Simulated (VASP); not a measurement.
# Si5WO12 (P1) in VASP: single point with PBEsol

Aim: the single point of Si5WO12 with PBEsol.

All numbers are computed with VASP 6.6.1; they aren't measurements. Logs are shortened: lines on timing, memory, paths and dates and some standing lists are left out, and cuts for length are marked.

### Step 1. The cell of the first run

The typed cell holds 18 atoms: a = 9.833 Å, b = 4.916 Å, c = 5.408 Å, α = 90.00°, β = 90.00°, γ = 120.00°.

### Step 2. Single point, PBEsol

Input file INCAR:

```
SYSTEM = Si5WO12
PREC = Accurate ; ENCUT = 600
EDIFF = 1E-6 ; ISMEAR = 0
SIGMA = 0.05 ; LREAL = .FALSE.
LASPH = .TRUE. ; NELM = 120
ALGO = Normal ; ISIF = 2
LWAVE = .FALSE. ; LCHARG = .FALSE.
GGA = PS ; NBANDS = 68
GGA_COMPAT = .FALSE.
```

Input file KPOINTS:

```
regular mesh
0
G
  4 4 3
  0 0 0
```

Input file POSCAR:

```
Si5WO12
1.0
    9.8327200000      0.0000000000      0.0000000000
   -2.4581800000      4.2576927000      0.0000000000
    0.0000000000      0.0000000000      5.4084000000
W Si O
1 5 12
Direct
    0.2204046340      0.0015241735      0.6695660388
    0.7330710824      0.9836200226      0.6537168305
    0.9888123354      0.4544467843      0.3224900100
    0.5102096671      0.4538780472      0.3254928035
    0.2733333537      0.5708652025      0.0432082951
    0.7731868930      0.5245729957      0.9730828516
    0.1956483666      0.3340716461      0.8103086996
    0.6996416580      0.2504812727      0.7651005031
    0.3846359551      0.1139034944      0.4391997196
    0.8516728171      0.1171731590      0.4190691402
    0.4357810533      0.5881364833      0.1254096369
    0.9380605434      0.5579569813      0.0681570488
    0.1479427587      0.4367581889      0.2744223209
    0.6525486224      0.4247363099      0.2038754543
    0.0212286938      0.7214125553      0.5284236636
    0.5688987527      0.6942160637      0.5587512734
    0.3022167718      0.9144157949      0.9642457989
    0.8069299077      0.8593199659      0.8640860066
```

Potentials or basis: VASP PAW PBE potentials, release 64 (W_sv, Si, O).

Command:

```bash
$ cat potpaw_PBE.64/W_sv/POTCAR potpaw_PBE.64/Si/POTCAR potpaw_PBE.64/O/POTCAR > POTCAR
$ mpirun -np 1 vasp_std > vasp.out
```

OUTCAR:

```text
SYSTEM = Si5WO12
   PREC = Accurate
   ENCUT = 600
   EDIFF = 1E-6
   ISMEAR = 0
   LREAL = .FALSE.
   LASPH = .TRUE.
   NELM = 120
   ISIF = 2
   GGA = PS

 ion  position               nearest neighbor table
   1  0.220  0.002  0.670-   9 1.89  15 1.90   7 1.93  17 1.93   3 3.13   5 3.15   4 3.19   5 3.28

   2  0.733  0.984  0.654-  16 1.61   8 1.62  10 1.62  18 1.62   4 3.00   3 3.01   6 3.02   6 3.03

   3  0.989  0.454  0.322-  10 1.61  15 1.63  12 1.63  13 1.63   5 2.97   6 2.99   2 3.01   1 3.13

   4  0.510  0.454  0.325-  14 1.62  11 1.62   9 1.62  16 1.62   2 3.00   5 3.07   6 3.09   1 3.19

   5  0.273  0.571  0.043-  11 1.62   7 1.62  17 1.62  13 1.64   3 2.97   4 3.07   1 3.15   1 3.28

   6  0.773  0.525  0.973-  18 1.62  14 1.62   8 1.62  12 1.63   3 2.99   2 3.02   2 3.03   4 3.09

   7  0.196  0.334  0.810-   5 1.62   1 1.93
   8  0.700  0.250  0.765-   2 1.62   6 1.62
   9  0.385  0.114  0.439-   4 1.62   1 1.89
  10  0.852  0.117  0.419-   3 1.61   2 1.62
  11  0.436  0.588  0.125-   5 1.62   4 1.62
  12  0.938  0.558  0.068-   6 1.63   3 1.63
  13  0.148  0.437  0.274-   3 1.63   5 1.64
  14  0.653  0.425  0.204-   4 1.62   6 1.62
  15  0.021  0.721  0.528-   3 1.63   1 1.90
  16  0.569  0.694  0.559-   2 1.61   4 1.62
  17  0.302  0.914  0.964-   5 1.62   1 1.93
  18  0.807  0.859  0.864-   6 1.62   2 1.62

  Warning from LATTYP: Monoclinic adjustment (A1->A3, A2->A1, A3->A2)!
  LATTYP: Found a simple orthorhombic cell.
 ALAT       =     4.9163600397
 B/A-ratio  =     1.1000821657
 C/A-ratio  =     1.7320507982

  Lattice vectors:

 A1 = (  -2.4581800000,   4.2576927000,   0.0000000000)
 A2 = (   0.0000000000,   0.0000000000,   5.4084000000)
 A3 = (   7.3745400000,   4.2576927000,   0.0000000000)

Analysis of symmetry for initial positions (statically):
=====================================================================
 Subroutine PRICEL returns:
 Original cell was already a primitive cell.

 Routine SETGRP: Setting up the symmetry group for a
 simple orthorhombic supercell.

 Subroutine GETGRP returns: Found  1 space group operations
 (whereof  1 operations were pure point group operations)
 out of a pool of  8 trial point group operations.

The static configuration has the point symmetry C_1 .

Analysis of symmetry for dynamics (positions and initial velocities):
=====================================================================
 Subroutine PRICEL returns:
 Original cell was already a primitive cell.

 Routine SETGRP: Setting up the symmetry group for a
 simple orthorhombic supercell.

 Subroutine GETGRP returns: Found  1 space group operations
 (whereof  1 operations were pure point group operations)
 out of a pool of  8 trial point group operations.

The dynamic configuration has the point symmetry C_1 .

 Subroutine INISYM returns: Found  1 space group operations
 (whereof  1 operations are pure point group operations),
 and found     1 'primitive' translations

----------------------------------------------------------------------------------------

                                     Primitive cell

  volume of cell :     226.4210

  direct lattice vectors                    reciprocal lattice vectors
     9.832720000  0.000000000  0.000000000     0.101701259  0.058717248  0.000000000
    -2.458180000  4.257692700  0.000000000     0.000000000  0.234868994  0.000000000
     0.000000000  0.000000000  5.408400000     0.000000000  0.000000000  0.184897567

  length of vectors
     9.832720000  4.916360040  5.408400000     0.117434498  0.234868994  0.184897567

  position of ions in fractional coordinates (direct lattice)
     0.220404634  0.001524174  0.669566039
     0.733071082  0.983620023  0.653716831
     0.988812335  0.454446784  0.322490010
     0.510209667  0.453878047  0.325492803
     0.273333354  0.570865203  0.043208295
     0.773186893  0.524572996  0.973082852
[... 10 lines left out ...]
     0.302216772  0.914415795  0.964245799
     0.806929908  0.859319966  0.864086007

  ion indices of the primitive-cell ions
   primitive index   ion index
                 1           1
                 2           2
                 3           3
                 4           4
                 5           5
                 6           6
[... 10 lines left out ...]
                17          17
                18          18

----------------------------------------------------------------------------------------

 KPOINTS: regular mesh

Automatic generation of k-mesh.
 Grid dimensions read from file:
 generate k-points for:    4    4    3

 Generating k-lattice:

  Cartesian coordinates                     Fractional coordinates (reciprocal lattice)
     0.025425315  0.014679312  0.000000000     0.250000000  0.000000000  0.000000000
     0.000000000  0.058717248  0.000000000     0.000000000  0.250000000  0.000000000
     0.000000000  0.000000000  0.061632522     0.000000000  0.000000000  0.333333333

  Length of vectors
     0.029358624  0.058717248  0.061632522

  Shift w.r.t. Gamma in fractional coordinates (k-lattice)
     0.000000000  0.000000000  0.000000000

 Subroutine IBZKPT returns following result:
 ===========================================

 Found     26 irreducible k-points:

 Following reciprocal coordinates:
            Coordinates               Weight
  0.000000  0.000000  0.000000      1.000000
  0.250000 -0.000000  0.000000      2.000000
  0.500000 -0.000000  0.000000      1.000000
  0.000000  0.250000  0.000000      2.000000
  0.500000  0.250000  0.000000      2.000000
  0.250000  0.250000  0.000000      2.000000
[... 16 lines left out ...]
  0.000000  0.500000  0.333333      2.000000
  0.250000  0.500000  0.333333      2.000000
 [... further k-points ...]
   k-points           NKPTS =     26   k-points in BZ     NKDIM =     26   number of bands    NBANDS=     68
   number of dos      NEDOS =    301   number of ions     NIONS =     18
   total plane-waves  NPLWV = 153600
   dimension x,y,z NGX =    80 NGY =   40 NGZ =   48
   dimension x,y,z NGXF=   160 NGYF=   80 NGZF=   96
   ions per type =               1   5  12
   NGX,Y,Z   is equivalent  to a cutoff of  13.53, 13.53, 14.75 a.u.
   NGXF,Y,Z  is equivalent  to a cutoff of  27.05, 27.05, 29.51 a.u.
 SYSTEM =  Si5WO12
   PREC   = accura    normal or accurate (medium, high low for compatibility)
   ISTART =      0    job   : 0-new  1-cont  2-samecut
   ICHARG =      2    charge: 1-file 2-atom 10-const
   ISPIN  =      1    spin polarized calculation?
   LNONCOLLINEAR =      F non collinear calculations
   LSORBIT =      F    spin-orbit coupling
   LASPH  =      T    aspherical Exc in radial PAW
   ENCUT  =  600.0 eV  44.10 Ry    6.64 a.u.  19.64  9.82 10.80*2*pi/ulx,y,z
   NELM   =    120;   NELMIN=  2; NELMDL= -5     # of ELM steps
   EDIFF  = 0.1E-05   stopping-criterion for ELM
   LREAL  =      F    real-space projection
   EDIFFG = 0.1E-04   stopping-criterion for IOM
   NSW    =      0    number of steps for IOM
   IBRION =     -1    ionic relax: 0-MD 1-quasi-New 2-CG
   NFREE  =      0    steps in history (QN), initial steepest desc. (CG)
   ISIF   =      2    stress and relaxation
   ISYM   =      2    0-nonsym 1-usesym 2-fastsym
   POTIM  = 0.5000    time-step for ionic-motion
   TEBEG  =    0.0;   TEEND  =   0.0 temperature during run
   PSTRESS=    0.0 pullay stress
   NELECT =     106.0000    total number of electrons
   NUPDOWN=      -1.0000    fix difference up-down
   EMIN   =  10.00;   EMAX   =-10.00  energy-range for DOS
   EFERMI =   0.00;   METHOD = LEGACY
   ISMEAR =     0;   SIGMA  =   0.05  broadening in eV -4-tet -1-fermi 0-gaus
   EFERMI_NEDOS =   21; number of points for ismear=-14 and -15
   IALGO  =     38    algorithm
   IMIX   =      4    mixing-type and parameters
     AMIX     =   0.40;   BMIX     =  1.00
     AMIX_MAG =   1.60;   BMIX_MAG =  1.00
  volume/ion in A,a.u.               =      12.58        84.89
  Fermi-wavevector in a.u.,A,eV,Ry     =   1.271173  2.402168 21.985379  1.615880
  Thomas-Fermi vector in A             =   2.404120
   LORBIT       =      0    0 simple, 1 ext, 2 COOP (PROOUT), +10 PAW based schemes
   GGA     = PS    functional components
   LHFCALC =     F    Hartree Fock is set to
   AEXX    =    0.0000 exact exchange contribution
   IVDW    =     0    specifies the selected vdW correction
   LEPSILON=     F    determine dielectric tensor
   LRPA    =     F    only Hartree local field effects (RPA)
 non-spin polarized calculation
 Gauss-broadening in eV      SIGMA  =   0.05
  energy-cutoff  :      600.00
  volume of cell :      226.42
 maximum number of plane-waves:      7574
 NGX is ok and might be reduce to    80

 number of electron     106.0000006 magnetization

 Free energy of the ion-electron system (eV)
  ---------------------------------------------------
  ext. energy  EPLUGINS =         0.00000000
  ---------------------------------------------------
  free energy    TOTEN  =      -149.55655333 eV

  energy without entropy =     -149.54319134  energy(sigma->0) =     -149.54987233

 E-fermi :   5.9130     XC(G=0):  -9.8177

 val. band max:        5.9107565799   @ k =   0.0000   0.0000   0.3333
 cond. band min:       5.9145319515   @ k =   0.2500  -0.0000   0.3333
 fundamental gap:      0.0037753716
 Fermi energy:         5.9130089798

 k-point     1 :       0.0000    0.0000    0.0000
  band No.  band energies     occupation
      1     -70.4078      2.00000
      2     -35.0224      2.00000
      3     -34.8483      2.00000
      4     -34.3829      2.00000
      5     -17.9442      2.00000
      6     -17.1120      2.00000
[... 57 lines left out ...]
     64      11.1700      0.00000
     65      11.3711      0.00000

 k-point     2 :       0.2500   -0.0000    0.0000
  band No.  band energies     occupation
      1     -70.4078      2.00000
      2     -35.0224      2.00000
      3     -34.8483      2.00000
      4     -34.3829      2.00000
      5     -17.9205      2.00000
      6     -17.2942      2.00000
[... 1485 lines left out ...]
     64      11.0831      0.00000
     65      11.3252      0.00000

 k-point    24 :       0.2500    0.5000    0.3333
  band No.  band energies     occupation
      1     -70.4078      2.00000
      2     -35.0225      2.00000
      3     -34.8485      2.00000
      4     -34.3844      2.00000
      5     -17.4492      2.00000
      6     -17.3616      2.00000
[... 57 lines left out ...]
     64      11.1415      0.00000
     65      11.2925      0.00000

 [... further k-points ...]

 [bands above 65 left out]

------------------------ aborting loop because EDIFF is reached ----------------------------------------

  FORCE on cell =-STRESS in cart. coord.  units (eV):
  Direction    XX          YY          ZZ          XY          YZ          ZX
  --------------------------------------------------------------------------------------
  -------------------------------------------------------------------------------------
  Total        1.7147562      2.3208746      5.8115202      1.9605613      1.7870010      0.6741696
  in kB       12.1337816     16.4227347     41.1228822     13.8731223     12.6449932      4.7704899
  external PRESSURE =      23.2264662 kB  Pullay stress =       0.0000000 kB

 VOLUME and BASIS-vectors are now :
 -----------------------------------------------------------------------------
  energy-cutoff  :      600.00
  volume of cell :      226.42
      direct lattice vectors                 reciprocal lattice vectors
     9.832720000  0.000000000  0.000000000     0.101701259  0.058717248  0.000000000
    -2.458180000  4.257692700  0.000000000     0.000000000  0.234868994  0.000000000
     0.000000000  0.000000000  5.408400000     0.000000000  0.000000000  0.184897567

 POSITION                                       TOTAL-FORCE (eV/Angst)
 -----------------------------------------------------------------------------------
      2.16343      0.00649      3.62128         0.124267      0.044895      0.173019
      4.79017      4.18795      3.53556         0.000722      0.001785      0.001327
      8.60560      1.93489      1.74415         0.074238     -0.062051     -0.107241
      3.90103      1.93247      1.76040        -0.009155      0.204336     -0.001134
      1.28432      2.43057      0.23369        -0.149956     -0.225093      0.145497
      6.31304      2.23347      5.26282         0.064378      0.037291      0.008520
[... 10 lines left out ...]
      0.72381      3.89330      5.21503         0.107862      0.708095     -0.355036
      5.82195      3.65872      4.67332         0.000056      0.015865      0.004318
 -----------------------------------------------------------------------------------
    total drift:                               -0.000124     -0.000116      0.000035

  FREE ENERGIE OF THE ION-ELECTRON SYSTEM (eV)
  ---------------------------------------------------
  free  energy   TOTEN  =      -149.5565533300 eV

  energy  without entropy=     -149.5431913368  energy(sigma->0) =     -149.54987233
```

It took 13 min on 1 thread of Oxide Virtual Turin-like, shared host; peak memory 0.59 GiB.

Results:

* Free energy: -149.5566 eV
* Pressure: 2.3 GPa
* Largest force: 0.799 eV/Å
* Band gap on the k mesh: zero (bands 53 and 54 overlap by 0.02 eV)

Forces on the atoms (eV/Å):
```
W    0.124  0.045  0.173
Si   0.001  0.002  0.001
Si   0.074 -0.062 -0.107
Si  -0.009  0.204 -0.001
Si  -0.150 -0.225  0.145
Si   0.064  0.037  0.009
O    0.096 -0.515 -0.095
O   -0.032  0.005 -0.017
O   -0.166 -0.713  0.275
O   -0.003 -0.016  0.000
O    0.001 -0.012 -0.043
O   -0.033 -0.004 -0.010
O   -0.011  0.058  0.019
O   -0.024 -0.024  0.044
O   -0.027  0.521 -0.042
O   -0.012 -0.026  0.002
O    0.108  0.708 -0.355
O    0.000  0.016  0.004
```

Caveat: the k points lie up to 0.39 Å⁻¹ apart; the PAW data sets were made with another functional, which shifts forces and pressure a little; spin-orbit coupling is left out, which moves the levels of the heavy elements.
